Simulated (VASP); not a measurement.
# MoSeS in VASP: single point with PBEsol+D4

Aim: the single point of MoSeS with PBEsol+D4.

Everything below comes from runs of VASP 6.6.1. Logs are shortened: lines on timing, memory, paths and dates and some standing lists are left out, and cuts for length are marked.

## (1) The cell of the first run

The cell holds a slab with vacuum, 3 atoms: a = 3.229 Å, b = 3.229 Å, c = 26.000 Å, α = 90.00°, β = 90.00°, γ = 120.00°.

## (2) Single point, PBEsol+D4

INCAR

```
SYSTEM = MoSeS
  PREC = Accurate
  ENCUT = 400
  EDIFF = 1E-6
  ISMEAR = 0
  SIGMA = 0.04
  LREAL = .FALSE.
  LASPH = .TRUE.
  NELM = 120
  ALGO = Normal
  ISIF = 2
  LWAVE = .FALSE.
  LCHARG = .TRUE.
  LDIPOL = .TRUE.
  IDIPOL = 3
  DIPOL = 0.5 0.5 0.359
  GGA = PS
  IVDW = 13
  LELF = .TRUE.
  LVHAR = .TRUE.
  LVACPOTAV = .TRUE.
  NBANDS = 20
  GGA_COMPAT = .FALSE.
  NELMDL = -8
```

KPOINTS

```
Automatic mesh
0
G
  12 12 1
  0 0 0
```

POSCAR

```
MoSeS
1.0
    3.2289624375      0.0000000000      0.0000000000
   -1.6144812187      2.7963634987      0.0000000000
    0.0000000000      0.0000000000     26.0000000000
S Mo Se
1 1 1
Direct
    0.6666666667      0.3333333333      0.2987704875
    0.3333333333      0.6666666667      0.3569691314
    0.6666666667      0.3333333333      0.4216472284
```

Potentials or basis: VASP PAW PBE potentials, release 64 (S, Mo_sv, Se).

On the command line:

```
$ cat potpaw_PBE.64/S/POTCAR potpaw_PBE.64/Mo_sv/POTCAR potpaw_PBE.64/Se/POTCAR > POTCAR
$ mpirun -np 1 vasp_std > vasp.out
```

OUTCAR:

```text
SYSTEM = MoSeS
   PREC = Accurate
   ENCUT = 400
   EDIFF = 1E-6
   ISMEAR = 0
   LREAL = .FALSE.
   LASPH = .TRUE.
   NELM = 120
   ISIF = 2
   GGA = PS
   IVDW = 13
   NELMDL = -8

 ion  position               nearest neighbor table
   1  0.667  0.333  0.299-   2 2.40   2 2.40   2 2.40
   2  0.333  0.667  0.357-   1 2.40   1 2.40   1 2.40   3 2.51   3 2.51   3 2.51
   3  0.667  0.333  0.422-   2 2.51   2 2.51   2 2.51

  LATTYP: Found a hexagonal cell.
 ALAT       =     3.2289624375
 C/A-ratio  =     8.0521221610

  Lattice vectors:

 A1 = (   3.2289624375,   0.0000000000,   0.0000000000)
 A2 = (  -1.6144812187,   2.7963634987,   0.0000000000)
 A3 = (   0.0000000000,   0.0000000000,  26.0000000000)

Analysis of symmetry for initial positions (statically):
=====================================================================
 Subroutine PRICEL returns:
 Original cell was already a primitive cell.

 Routine SETGRP: Setting up the symmetry group for a
 hexagonal supercell.

 Subroutine GETGRP returns: Found  6 space group operations
 (whereof  6 operations were pure point group operations)
 out of a pool of 24 trial point group operations.

The static configuration has the point symmetry C_3v.

Analysis of symmetry for dynamics (positions and initial velocities):
=====================================================================
 Subroutine PRICEL returns:
 Original cell was already a primitive cell.

 Routine SETGRP: Setting up the symmetry group for a
 hexagonal supercell.

 Subroutine GETGRP returns: Found  6 space group operations
 (whereof  6 operations were pure point group operations)
 out of a pool of 24 trial point group operations.

The dynamic configuration has the point symmetry C_3v.

 Subroutine INISYM returns: Found  6 space group operations
 (whereof  6 operations are pure point group operations),
 and found     1 'primitive' translations

----------------------------------------------------------------------------------------

                                     Primitive cell

  volume of cell :     234.7632

  direct lattice vectors                    reciprocal lattice vectors
     3.228962437  0.000000000  0.000000000     0.309697006  0.178803650  0.000000000
    -1.614481219  2.796363499  0.000000000     0.000000000  0.357607300  0.000000000
     0.000000000  0.000000000 26.000000000     0.000000000  0.000000000  0.038461538

  length of vectors
     3.228962437  3.228962437 26.000000000     0.357607300  0.357607300  0.038461538

  position of ions in fractional coordinates (direct lattice)
     0.666666667  0.333333333  0.298770488
     0.333333333  0.666666667  0.356969131
     0.666666667  0.333333333  0.421647228

  ion indices of the primitive-cell ions
   primitive index   ion index
                 1           1
                 2           2
                 3           3

----------------------------------------------------------------------------------------

 KPOINTS: Automatic mesh

Automatic generation of k-mesh.
 Grid dimensions read from file:
 generate k-points for:   12   12    1

 Generating k-lattice:

  Cartesian coordinates                     Fractional coordinates (reciprocal lattice)
     0.025808084  0.014900304  0.000000000     0.083333333  0.000000000  0.000000000
     0.000000000  0.029800608  0.000000000     0.000000000  0.083333333  0.000000000
     0.000000000  0.000000000  0.038461538     0.000000000  0.000000000  1.000000000

  Length of vectors
     0.029800608  0.029800608  0.038461538

  Shift w.r.t. Gamma in fractional coordinates (k-lattice)
     0.000000000  0.000000000  0.000000000

 Subroutine IBZKPT returns following result:
 ===========================================

 Found     19 irreducible k-points:

 Following reciprocal coordinates:
            Coordinates               Weight
  0.000000  0.000000  0.000000      1.000000
  0.083333 -0.000000  0.000000      6.000000
  0.166667 -0.000000  0.000000      6.000000
  0.250000  0.000000  0.000000      6.000000
  0.333333  0.000000  0.000000      6.000000
  0.416667 -0.000000  0.000000      6.000000
[... 11 lines left out ...]
  0.333333  0.250000  0.000000     12.000000
  0.333333  0.333333  0.000000      2.000000
   k-points           NKPTS =     19   k-points in BZ     NKDIM =     19   number of bands    NBANDS=     20
   number of dos      NEDOS =    301   number of ions     NIONS =      3
   total plane-waves  NPLWV = 103680
   dimension x,y,z NGX =    24 NGY =   24 NGZ =  180
   dimension x,y,z NGXF=    48 NGYF=   48 NGZF=  360
   ions per type =               1   1   1
   NGX,Y,Z   is equivalent  to a cutoff of  12.36, 12.36, 11.51 a.u.
   NGXF,Y,Z  is equivalent  to a cutoff of  24.71, 24.71, 23.02 a.u.
 SYSTEM =  MoSeS
   PREC   = accura    normal or accurate (medium, high low for compatibility)
   ISTART =      0    job   : 0-new  1-cont  2-samecut
   ICHARG =      2    charge: 1-file 2-atom 10-const
   ISPIN  =      1    spin polarized calculation?
   LNONCOLLINEAR =      F non collinear calculations
   LSORBIT =      F    spin-orbit coupling
   LASPH  =      T    aspherical Exc in radial PAW
   ENCUT  =  400.0 eV  29.40 Ry    5.42 a.u.   5.27  5.27 42.40*2*pi/ulx,y,z
   NELM   =    120;   NELMIN=  2; NELMDL= -8     # of ELM steps
   EDIFF  = 0.1E-05   stopping-criterion for ELM
   LREAL  =      F    real-space projection
   EDIFFG = 0.1E-04   stopping-criterion for IOM
   NSW    =      0    number of steps for IOM
   IBRION =     -1    ionic relax: 0-MD 1-quasi-New 2-CG
   NFREE  =      0    steps in history (QN), initial steepest desc. (CG)
   ISIF   =      2    stress and relaxation
   ISYM   =      2    0-nonsym 1-usesym 2-fastsym
   POTIM  = 0.5000    time-step for ionic-motion
   TEBEG  =    0.0;   TEEND  =   0.0 temperature during run
   PSTRESS=    0.0 pullay stress
   NELECT =      26.0000    total number of electrons
   NUPDOWN=      -1.0000    fix difference up-down
   EMIN   =  10.00;   EMAX   =-10.00  energy-range for DOS
   EFERMI =   0.00;   METHOD = LEGACY
   ISMEAR =     0;   SIGMA  =   0.04  broadening in eV -4-tet -1-fermi 0-gaus
   EFERMI_NEDOS =   21; number of points for ismear=-14 and -15
   IALGO  =     38    algorithm
   IMIX   =      4    mixing-type and parameters
     AMIX     =   0.40;   BMIX     =  1.00
     AMIX_MAG =   1.60;   BMIX_MAG =  1.00
  volume/ion in A,a.u.               =      78.25       528.09
  Fermi-wavevector in a.u.,A,eV,Ry     =   0.786181  1.485667  8.409500  0.618081
  Thomas-Fermi vector in A             =   1.890668
   LORBIT       =      0    0 simple, 1 ext, 2 COOP (PROOUT), +10 PAW based schemes
   GGA     = PS    functional components
   LHFCALC =     F    Hartree Fock is set to
   AEXX    =    0.0000 exact exchange contribution
   IVDW    =    13    specifies the selected vdW correction
   LEPSILON=     F    determine dielectric tensor
   LRPA    =     F    only Hartree local field effects (RPA)
 non-spin polarized calculation
 Gauss-broadening in eV      SIGMA  =   0.04
  energy-cutoff  :      400.00
  volume of cell :      234.76
 maximum number of plane-waves:      4283
 NGX is ok and might be reduce to    24
   NGX = 11   NGY = 11   NGZ = 85

 dipolmoment           0.000000      0.000000      0.000015 electrons x Angstroem

 number of electron      26.0000004 magnetization

 dipolmoment           0.000000      0.000000     -0.034597 electrons x Angstroem

 Free energy of the ion-electron system (eV)
  ---------------------------------------------------
  ext. energy  EPLUGINS =         0.00000000
  ---------------------------------------------------
  free energy    TOTEN  =       -22.47461361 eV

  energy without entropy =      -22.47461361  energy(sigma->0) =      -22.47461361

 E-fermi :  -2.4014     XC(G=0):  -3.0205

 val. band max:       -2.7683026285   @ k =   0.0000   0.0000   0.0000
 cond. band min:      -1.1972464152   @ k =   0.3333   0.3333   0.0000
 fundamental gap:      1.5710562133
 Fermi energy:        -2.4014146021

 k-point     1 :       0.0000    0.0000    0.0000
  band No.  band energies     occupation
      1     -63.4684      2.00000
      2     -37.6708      2.00000
      3     -37.4602      2.00000
      4     -37.4602      2.00000
      5     -17.0946      2.00000
      6     -15.7060      2.00000
[... 12 lines left out ...]
     19       2.8513      0.00000
     20       2.9223      0.00000

 k-point     2 :       0.0833   -0.0000    0.0000
  band No.  band energies     occupation
      1     -63.4662      2.00000
      2     -37.6662      2.00000
      3     -37.4830      2.00000
      4     -37.4655      2.00000
      5     -16.9935      2.00000
      6     -15.6577      2.00000
[... 12 lines left out ...]
     19       3.0424      0.00000
     20       3.0582      0.00000

 k-point     3 :       0.1667   -0.0000    0.0000
  band No.  band energies     occupation
      1     -63.4604      2.00000
      2     -37.6537      2.00000
      3     -37.5444      2.00000
      4     -37.4796      2.00000
      5     -16.7044      2.00000
      6     -15.5207      2.00000
[... 12 lines left out ...]
     19       3.4497      0.00000
     20       3.4590      0.00000

 k-point     4 :       0.2500    0.0000    0.0000
  band No.  band energies     occupation
      1     -63.4525      2.00000
      2     -37.6367      2.00000
      3     -37.6270      2.00000
      4     -37.4987      2.00000
      5     -16.2727      2.00000
      6     -15.3189      2.00000
[... 12 lines left out ...]
     19       4.0263      0.00000
     20       4.1050      0.00000

 k-point     5 :       0.3333    0.0000    0.0000
  band No.  band energies     occupation
      1     -63.4445      2.00000
      2     -37.7088      2.00000
      3     -37.6195      2.00000
      4     -37.5178      2.00000
      5     -15.7826      2.00000
      6     -15.0954      2.00000
[... 12 lines left out ...]
     19       4.6295      0.00000
     20       4.8345      0.00000

 k-point     6 :       0.4167   -0.0000    0.0000
  band No.  band energies     occupation
      1     -63.4387      2.00000
      2     -37.7679      2.00000
      3     -37.6069      2.00000
      4     -37.5317      2.00000
      5     -15.3713      2.00000
      6     -14.9115      2.00000
[... 12 lines left out ...]
     19       4.7277      0.00000
     20       4.9120      0.00000

 k-point     7 :       0.5000    0.0000    0.0000
  band No.  band energies     occupation
      1     -63.4365      2.00000
      2     -37.7894      2.00000
      3     -37.6023      2.00000
      4     -37.5367      2.00000
      5     -15.2069      2.00000
      6     -14.8368      2.00000
[... 12 lines left out ...]
     19       4.9173      0.00000
     20       5.1646      0.00000
[... 162 lines left out ...]
 k-point    15 :       0.3333    0.1667    0.0000
  band No.  band energies     occupation
      1     -63.4366      2.00000
      2     -37.7484      2.00000
      3     -37.6023      2.00000
      4     -37.5789      2.00000
      5     -15.2295      2.00000
      6     -14.8286      2.00000
[... 12 lines left out ...]
     19       5.3525      0.00000
     20       5.8796      0.00000

 k-point    16 :       0.4167    0.1667    0.0000
  band No.  band energies     occupation
      1     -63.4347      2.00000
      2     -37.7627      2.00000
      3     -37.5984      2.00000
      4     -37.5878      2.00000
      5     -15.0863      2.00000
      6     -14.7586      2.00000
[... 12 lines left out ...]
     19       5.8794      0.00000
     20       6.3109      0.00000

 k-point    17 :       0.2500    0.2500    0.0000
  band No.  band energies     occupation
      1     -63.4366      2.00000
      2     -37.7290      2.00000
      3     -37.6024      2.00000
      4     -37.5988      2.00000
      5     -15.2370      2.00000
      6     -14.8257      2.00000
[... 12 lines left out ...]
     19       5.2924      0.00000
     20       5.6907      0.00000

 k-point    18 :       0.3333    0.2500    0.0000
  band No.  band energies     occupation
      1     -63.4336      2.00000
      2     -37.7332      2.00000
      3     -37.6314      2.00000
      4     -37.5961      2.00000
      5     -15.0162      2.00000
      6     -14.7115      2.00000
[... 12 lines left out ...]
     19       5.1337      0.00000
     20       6.2806      0.00000

 k-point    19 :       0.3333    0.3333    0.0000
  band No.  band energies     occupation
      1     -63.4326      2.00000
      2     -37.7094      2.00000
      3     -37.6691      2.00000
      4     -37.5938      2.00000
      5     -14.9373      2.00000
      6     -14.6650      2.00000
[... 12 lines left out ...]
     19       4.4280      0.00000
     20       6.6597      0.00000

------------------------ aborting loop because EDIFF is reached ----------------------------------------

  DFT-D4 for vdW energy calculation

  Edisp (eV):   -0.52818

  FORCE on cell =-STRESS in cart. coord.  units (eV):
  Direction    XX          YY          ZZ          XY          YZ          ZX
  --------------------------------------------------------------------------------------
  -------------------------------------------------------------------------------------
  Total      -1.18383    -1.18383     0.08204    -0.00000     0.00000    -0.00000
  in kB      -8.07926    -8.07926     0.55993    -0.00000     0.00000    -0.00000
  external pressure =       -5.20 kB  Pullay stress =        0.00 kB

 VOLUME and BASIS-vectors are now :
 -----------------------------------------------------------------------------
  energy-cutoff  :      400.00
  volume of cell :      234.76
      direct lattice vectors                 reciprocal lattice vectors
     3.228962437  0.000000000  0.000000000     0.309697006  0.178803650  0.000000000
    -1.614481219  2.796363499  0.000000000     0.000000000  0.357607300  0.000000000
     0.000000000  0.000000000 26.000000000     0.000000000  0.000000000  0.038461538

 POSITION                                       TOTAL-FORCE (eV/Angst)
 -----------------------------------------------------------------------------------
      1.61448      0.93212      7.76803        -0.000000      0.000000     -0.009359
     -0.00000      1.86424      9.28120         0.000000      0.000000     -0.093999
      1.61448      0.93212     10.96283         0.000000     -0.000000      0.103358
 -----------------------------------------------------------------------------------
    total drift:                                0.000000      0.000000      0.000048

  FREE ENERGIE OF THE ION-ELECTRON SYSTEM (eV)
  ---------------------------------------------------
  free  energy   TOTEN  =       -23.0027891814 eV

  energy  without entropy=      -23.0027891814  energy(sigma->0) =      -23.00278918

 vacuum level on the upper side and lower side of the slab         2.566         3.259
```

It took 89 s on 1 thread of AMD EPYC 9R45 (Zen 5), shared host; peak memory 0.28 GiB.

Results:

```
Free energy                : -23.0028 eV
Largest force              : 0.103 eV/Å
Band gap on the k mesh     : 1.57 eV (least direct gap 1.61 eV)
Dispersion energy per atom : -0.176 eV
```

Forces on the atoms (eV/Å):
```
S    0.000  0.000 -0.009
Mo   0.000  0.000 -0.094
Se   0.000  0.000  0.103
```

Levels at points of the mesh, in eV from the valence-band top:
| k point | band 9 | band 10 | band 11 | band 12 | band 13 | band 14 | band 15 | band 16 | band 17 | band 18 |
| --- | --- | --- | --- | --- | --- | --- | --- | --- | --- | --- |
| (0.00, 0.00, 0.00) | -2.55 | -1.89 | -1.26 | -1.26 | 0.00 | 2.87 | 2.87 | 3.26 | 3.26 | 4.89 |
| (0.50, 0.00, 0.00) | -3.98 | -3.06 | -1.87 | -0.77 | -0.65 | 2.13 | 2.56 | 3.76 | 4.32 | 5.84 |

Caveat: the PAW data sets were made with another functional, which shifts forces and pressure a little.
